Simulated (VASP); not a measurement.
# TaSi3 (Pm-3m) in VASP: a series of runs

Runs on TaSi3. Level: PBEsol. Tasks: single point, relaxation of cell and atoms.

Program: VASP 6.6.1. These are calculated values, not measurements. Logs are shortened: lines on timing, memory, paths and dates and some standing lists are left out, and cuts for length are marked.

### 1 The cell of the first run

Symmetry: Pm-3m, No. 221, cubic system. Conventional cell: a = 3.854 Å, b = 3.854 Å, c = 3.854 Å, α = 90.00°, β = 90.00°, γ = 90.00°. Ta (site symmetry m-3m) has 12 Si at 2.73 Å within 3.6 Å. Within 3.6 Å of Si (site symmetry 4/mmm) lie 4 Ta at 2.73 Å and 8 Si at 2.73 Å.

### 2 Single point, PBEsol

The input, INCAR:

```
SYSTEM = TaSi3
ALGO = Normal ; EDIFF = 1E-7
ENCUT = 520 ; GGA = PS
ISIF = 2 ; ISMEAR = 0
LASPH = .TRUE. ; LCHARG = .FALSE.
LREAL = .FALSE. ; LWAVE = .FALSE.
NBANDS = 20 ; NELM = 100
PREC = Accurate ; SIGMA = 0.1
```

The input, KPOINTS:

```
k-points
0
G
  6 6 6
  0 0 0
```

The input, POSCAR:

```
TaSi3
1.0
    3.8543714638      0.0000000000      0.0000000000
    0.0000000000      3.8543714638      0.0000000000
    0.0000000000      0.0000000000      3.8543714638
Ta Si
1 3
Direct
    0.5000000000      0.5000000000      0.5000000000
    0.5000000000      0.0000000000      0.0000000000
    0.0000000000      0.5000000000      0.0000000000
    0.0000000000      0.0000000000      0.5000000000
```

Potentials or basis: VASP PAW PBE potentials, release 64 (Ta_pv, Si).

Launch:

```bash
$ cat potpaw_PBE.64/Ta_pv/POTCAR potpaw_PBE.64/Si/POTCAR > POTCAR
$ mpirun -np 1 vasp_std > vasp.out
```

OUTCAR:

```text
SYSTEM = TaSi3
   EDIFF = 1E-7
   ENCUT = 520
   GGA = PS
   ISIF = 2
   ISMEAR = 0
   LASPH = .TRUE.
   LREAL = .FALSE.
   NELM = 100
   PREC = Accurate

 ion  position               nearest neighbor table
   1  0.500  0.500  0.500-   2 2.73   3 2.73   4 2.73   2 2.73   3 2.73   2 2.73   4 2.73   2 2.73
                             3 2.73   4 2.73   3 2.73   4 2.73
   2  0.500  0.000  0.000-   1 2.73   3 2.73   4 2.73   1 2.73   4 2.73   1 2.73   3 2.73   1 2.73
                             3 2.73   4 2.73   4 2.73   3 2.73
   3  0.000  0.500  0.000-   1 2.73   2 2.73   4 2.73   1 2.73   4 2.73   2 2.73   4 2.73   4 2.73
                             1 2.73   2 2.73   1 2.73   2 2.73
   4  0.000  0.000  0.500-   1 2.73   2 2.73   3 2.73   2 2.73   3 2.73   1 2.73   3 2.73   3 2.73
                             1 2.73   2 2.73   2 2.73   1 2.73

  LATTYP: Found a simple cubic cell.
 ALAT       =     3.8543714638

  Lattice vectors:

 A1 = (   3.8543714638,   0.0000000000,   0.0000000000)
 A2 = (   0.0000000000,   3.8543714638,   0.0000000000)
 A3 = (   0.0000000000,   0.0000000000,   3.8543714638)

Analysis of symmetry for initial positions (statically):
=====================================================================
 Subroutine PRICEL returns:
 Original cell was already a primitive cell.

 Routine SETGRP: Setting up the symmetry group for a
 simple cubic supercell.

 Subroutine GETGRP returns: Found 48 space group operations
 (whereof 48 operations were pure point group operations)
 out of a pool of 48 trial point group operations.

The static configuration has the point symmetry O_h .

Analysis of symmetry for dynamics (positions and initial velocities):
=====================================================================
 Subroutine PRICEL returns:
 Original cell was already a primitive cell.

 Routine SETGRP: Setting up the symmetry group for a
 simple cubic supercell.

 Subroutine GETGRP returns: Found 48 space group operations
 (whereof 48 operations were pure point group operations)
 out of a pool of 48 trial point group operations.

The dynamic configuration has the point symmetry O_h .

 Subroutine INISYM returns: Found 48 space group operations
 (whereof 48 operations are pure point group operations),
 and found     1 'primitive' translations

----------------------------------------------------------------------------------------

                                     Primitive cell

  volume of cell :      57.2612

  direct lattice vectors                    reciprocal lattice vectors
     3.854371464  0.000000000  0.000000000     0.259445673  0.000000000  0.000000000
     0.000000000  3.854371464  0.000000000     0.000000000  0.259445673  0.000000000
     0.000000000  0.000000000  3.854371464     0.000000000  0.000000000  0.259445673

  length of vectors
     3.854371464  3.854371464  3.854371464     0.259445673  0.259445673  0.259445673

  position of ions in fractional coordinates (direct lattice)
     0.500000000  0.500000000  0.500000000
     0.500000000  0.000000000  0.000000000
     0.000000000  0.500000000  0.000000000
     0.000000000  0.000000000  0.500000000

  ion indices of the primitive-cell ions
   primitive index   ion index
                 1           1
                 2           2
                 3           3
                 4           4

----------------------------------------------------------------------------------------

 KPOINTS: k-points

Automatic generation of k-mesh.
 Grid dimensions read from file:
 generate k-points for:    6    6    6

 Generating k-lattice:

  Cartesian coordinates                     Fractional coordinates (reciprocal lattice)
     0.043240946  0.000000000  0.000000000     0.166666667  0.000000000  0.000000000
     0.000000000  0.043240946  0.000000000     0.000000000  0.166666667  0.000000000
     0.000000000  0.000000000  0.043240946     0.000000000  0.000000000  0.166666667

  Length of vectors
     0.043240946  0.043240946  0.043240946

  Shift w.r.t. Gamma in fractional coordinates (k-lattice)
     0.000000000  0.000000000  0.000000000

 Subroutine IBZKPT returns following result:
 ===========================================

 Found     20 irreducible k-points:

 Following reciprocal coordinates:
            Coordinates               Weight
  0.000000  0.000000  0.000000      1.000000
  0.166667  0.000000  0.000000      6.000000
  0.333333  0.000000  0.000000      6.000000
  0.500000  0.000000  0.000000      3.000000
  0.166667  0.166667  0.000000     12.000000
  0.333333  0.166667  0.000000     24.000000
[... 12 lines left out ...]
  0.500000  0.500000  0.333333      6.000000
  0.500000  0.500000  0.500000      1.000000
   k-points           NKPTS =     20   k-points in BZ     NKDIM =     20   number of bands    NBANDS=     20
   number of dos      NEDOS =    301   number of ions     NIONS =      4
   total plane-waves  NPLWV =  27000
   dimension x,y,z NGX =    30 NGY =   30 NGZ =   30
   dimension x,y,z NGXF=    60 NGYF=   60 NGZF=   60
   ions per type =               1   3
   NGX,Y,Z   is equivalent  to a cutoff of  12.94, 12.94, 12.94 a.u.
   NGXF,Y,Z  is equivalent  to a cutoff of  25.88, 25.88, 25.88 a.u.
 SYSTEM =  TaSi3
   PREC   = accura    normal or accurate (medium, high low for compatibility)
   ISTART =      0    job   : 0-new  1-cont  2-samecut
   ICHARG =      2    charge: 1-file 2-atom 10-const
   ISPIN  =      1    spin polarized calculation?
   LNONCOLLINEAR =      F non collinear calculations
   LSORBIT =      F    spin-orbit coupling
   LASPH  =      T    aspherical Exc in radial PAW
   ENCUT  =  520.0 eV  38.22 Ry    6.18 a.u.   7.17  7.17  7.17*2*pi/ulx,y,z
   NELM   =    100;   NELMIN=  2; NELMDL= -5     # of ELM steps
   EDIFF  = 0.1E-06   stopping-criterion for ELM
   LREAL  =      F    real-space projection
   EDIFFG = 0.1E-05   stopping-criterion for IOM
   NSW    =      0    number of steps for IOM
   IBRION =     -1    ionic relax: 0-MD 1-quasi-New 2-CG
   NFREE  =      0    steps in history (QN), initial steepest desc. (CG)
   ISIF   =      2    stress and relaxation
   ISYM   =      2    0-nonsym 1-usesym 2-fastsym
   POTIM  = 0.5000    time-step for ionic-motion
   TEBEG  =    0.0;   TEEND  =   0.0 temperature during run
   PSTRESS=    0.0 pullay stress
   NELECT =      23.0000    total number of electrons
   NUPDOWN=      -1.0000    fix difference up-down
   EMIN   =  10.00;   EMAX   =-10.00  energy-range for DOS
   EFERMI =   0.00;   METHOD = LEGACY
   ISMEAR =     0;   SIGMA  =   0.10  broadening in eV -4-tet -1-fermi 0-gaus
   EFERMI_NEDOS =   21; number of points for ismear=-14 and -15
   IALGO  =     38    algorithm
   IMIX   =      4    mixing-type and parameters
     AMIX     =   0.40;   BMIX     =  1.00
     AMIX_MAG =   1.60;   BMIX_MAG =  1.00
  volume/ion in A,a.u.               =      14.32        96.60
  Fermi-wavevector in a.u.,A,eV,Ry     =   1.207899  2.282598 19.851165  1.459019
  Thomas-Fermi vector in A             =   2.343523
   LORBIT       =      0    0 simple, 1 ext, 2 COOP (PROOUT), +10 PAW based schemes
   GGA     = PS    functional components
   LHFCALC =     F    Hartree Fock is set to
   AEXX    =    0.0000 exact exchange contribution
   IVDW    =     0    specifies the selected vdW correction
   LEPSILON=     F    determine dielectric tensor
   LRPA    =     F    only Hartree local field effects (RPA)
 non-spin polarized calculation
 Gauss-broadening in eV      SIGMA  =   0.10
  energy-cutoff  :      520.00
  volume of cell :       57.26
 maximum number of plane-waves:      1568
 NGX is ok and might be reduce to    30
   NGX = 15   NGY = 15   NGZ = 15

 number of electron      23.0000002 magnetization

 Free energy of the ion-electron system (eV)
  ---------------------------------------------------
  ext. energy  EPLUGINS =         0.00000000
  ---------------------------------------------------
  free energy    TOTEN  =       -29.21326544 eV

  energy without entropy =      -29.20131703  energy(sigma->0) =      -29.20729124

 E-fermi :  10.0190     XC(G=0): -11.9833

 val. band max:       10.0091115558   @ k =   0.5000   0.3333   0.3333
 cond. band min:      10.0621774780   @ k =   0.5000   0.1667   0.1667
 fundamental gap:      0.0530659222
 Fermi energy:        10.0189970591

 k-point     1 :       0.0000    0.0000    0.0000
  band No.  band energies     occupation
      1     -24.9339      2.00000
      2     -24.9339      2.00000
      3     -24.9339      2.00000
      4      -4.0720      2.00000
      5       3.7216      2.00000
      6       3.7216      2.00000
[... 12 lines left out ...]
     19      16.7302      0.00000
     20      16.7302      0.00000

 k-point     2 :       0.1667    0.0000    0.0000
  band No.  band energies     occupation
      1     -24.9473      2.00000
      2     -24.9328      2.00000
      3     -24.9328      2.00000
      4      -3.7663      2.00000
      5       2.4401      2.00000
      6       3.9716      2.00000
[... 12 lines left out ...]
     19      15.2759      0.00000
     20      15.2759      0.00000

 k-point     3 :       0.3333    0.0000    0.0000
  band No.  band energies     occupation
      1     -24.9739      2.00000
      2     -24.9306      2.00000
      3     -24.9306      2.00000
      4      -2.8806      2.00000
      5       0.4218      2.00000
      6       4.6880      2.00000
[... 12 lines left out ...]
     19      16.0559      0.00000
     20      16.0559      0.00000

 k-point     4 :       0.5000    0.0000    0.0000
  band No.  band energies     occupation
      1     -24.9871      2.00000
      2     -24.9294      2.00000
      3     -24.9294      2.00000
      4      -1.7273      2.00000
      5      -1.1476      2.00000
      6       5.1507      2.00000
[... 12 lines left out ...]
     19      17.7564      0.00000
     20      17.8889      0.00000

 k-point     5 :       0.1667    0.1667    0.0000
  band No.  band energies     occupation
      1     -24.9465      2.00000
      2     -24.9454      2.00000
      3     -24.9317      2.00000
      4      -3.4677      2.00000
      5       2.4931      2.00000
      6       2.8659      2.00000
[... 12 lines left out ...]
     19      14.8169      0.00000
     20      16.0982      0.00000

 k-point     6 :       0.3333    0.1667    0.0000
  band No.  band energies     occupation
      1     -24.9723      2.00000
      2     -24.9434      2.00000
      3     -24.9295      2.00000
      4      -2.6062      2.00000
      5       0.6620      2.00000
      6       3.2243      2.00000
[... 12 lines left out ...]
     19      15.5169      0.00000
     20      16.3318      0.00000

 k-point     7 :       0.5000    0.1667    0.0000
  band No.  band energies     occupation
      1     -24.9853      2.00000
      2     -24.9421      2.00000
      3     -24.9284      2.00000
      4      -1.5327      2.00000
      5      -0.8240      2.00000
      6       3.6777      2.00000
[... 12 lines left out ...]
     19      16.5609      0.00000
     20      16.6978      0.00000
[... 185 lines left out ...]
 k-point    16 :       0.5000    0.5000    0.1667
  band No.  band energies     occupation
      1     -24.9782      2.00000
      2     -24.9782      2.00000
      3     -24.9371      2.00000
      4      -0.2102      2.00000
      5       1.0733      2.00000
      6       1.0733      2.00000
[... 12 lines left out ...]
     19      16.4391      0.00000
     20      17.2724      0.00000

 k-point    17 :       0.3333    0.3333    0.3333
  band No.  band energies     occupation
      1     -24.9653      2.00000
      2     -24.9637      2.00000
      3     -24.9637      2.00000
      4      -0.8917      2.00000
      5       1.6743      2.00000
      6       1.6743      2.00000
[... 12 lines left out ...]
     19      15.3468      0.00000
     20      18.6601      0.00000

 k-point    18 :       0.5000    0.3333    0.3333
  band No.  band energies     occupation
      1     -24.9765      2.00000
      2     -24.9632      2.00000
      3     -24.9622      2.00000
      4      -0.1542      2.00000
      5       0.8461      2.00000
      6       1.7950      2.00000
[... 12 lines left out ...]
     19      16.5153      0.00000
     20      17.8493      0.00000

 k-point    19 :       0.5000    0.5000    0.3333
  band No.  band energies     occupation
      1     -24.9748      2.00000
      2     -24.9748      2.00000
      3     -24.9611      2.00000
      4       0.5145      2.00000
      5       1.2005      2.00000
      6       1.2005      2.00000
[... 12 lines left out ...]
     19      16.8349      0.00000
     20      17.8943      0.00000

 k-point    20 :       0.5000    0.5000    0.5000
  band No.  band energies     occupation
      1     -24.9731      2.00000
      2     -24.9731      2.00000
      3     -24.9731      2.00000
      4       1.2733      2.00000
      5       1.2733      2.00000
      6       1.2733      2.00000
[... 12 lines left out ...]
     19      17.9760      0.00000
     20      18.4682      0.00000

------------------------ aborting loop because EDIFF is reached ----------------------------------------

  FORCE on cell =-STRESS in cart. coord.  units (eV):
  Direction    XX          YY          ZZ          XY          YZ          ZX
  --------------------------------------------------------------------------------------
  -------------------------------------------------------------------------------------
  Total        0.2445085      0.2445085      0.2445085     -0.0000000     -0.0000000     -0.0000000
  in kB        6.8413809      6.8413809      6.8413809     -0.0000000     -0.0000000     -0.0000000
  external PRESSURE =       6.8413809 kB  Pullay stress =       0.0000000 kB

 VOLUME and BASIS-vectors are now :
 -----------------------------------------------------------------------------
  energy-cutoff  :      520.00
  volume of cell :       57.26
      direct lattice vectors                 reciprocal lattice vectors
     3.854371464  0.000000000  0.000000000     0.259445673  0.000000000  0.000000000
     0.000000000  3.854371464  0.000000000     0.000000000  0.259445673  0.000000000
     0.000000000  0.000000000  3.854371464     0.000000000  0.000000000  0.259445673

 POSITION                                       TOTAL-FORCE (eV/Angst)
 -----------------------------------------------------------------------------------
      1.92719      1.92719      1.92719         0.000000      0.000000      0.000000
      1.92719      0.00000      0.00000         0.000000      0.000000      0.000000
      0.00000      1.92719      0.00000         0.000000      0.000000      0.000000
      0.00000      0.00000      1.92719         0.000000      0.000000      0.000000
 -----------------------------------------------------------------------------------
    total drift:                                0.000000      0.000000     -0.000000

  FREE ENERGIE OF THE ION-ELECTRON SYSTEM (eV)
  ---------------------------------------------------
  free  energy   TOTEN  =       -29.2132654408 eV

  energy  without entropy=      -29.2013170318  energy(sigma->0) =      -29.20729124
```

It took 13 s on 1 thread of Intel Xeon Platinum 8488C (Sapphire Rapids), shared host; peak memory 0.17 GiB.

What came out:

```yaml
Free_energy: -29.2133 eV
Pressure: 0.7 GPa
Band_gap_on_the_k_mesh: zero (an odd number of electrons rules out a gap without spin polarisation)
```

Caveat: the PAW data sets were made with another functional, which shifts forces and pressure a little; spin-orbit coupling is left out, which moves the levels of the heavy elements; an odd number of electrons without spin polarisation forces a metal; a magnetic or distorted state may lie lower.

[end of part 1 of 2]

The gap in the log of VASP goes by the Fermi energy; the results here count the filled bands.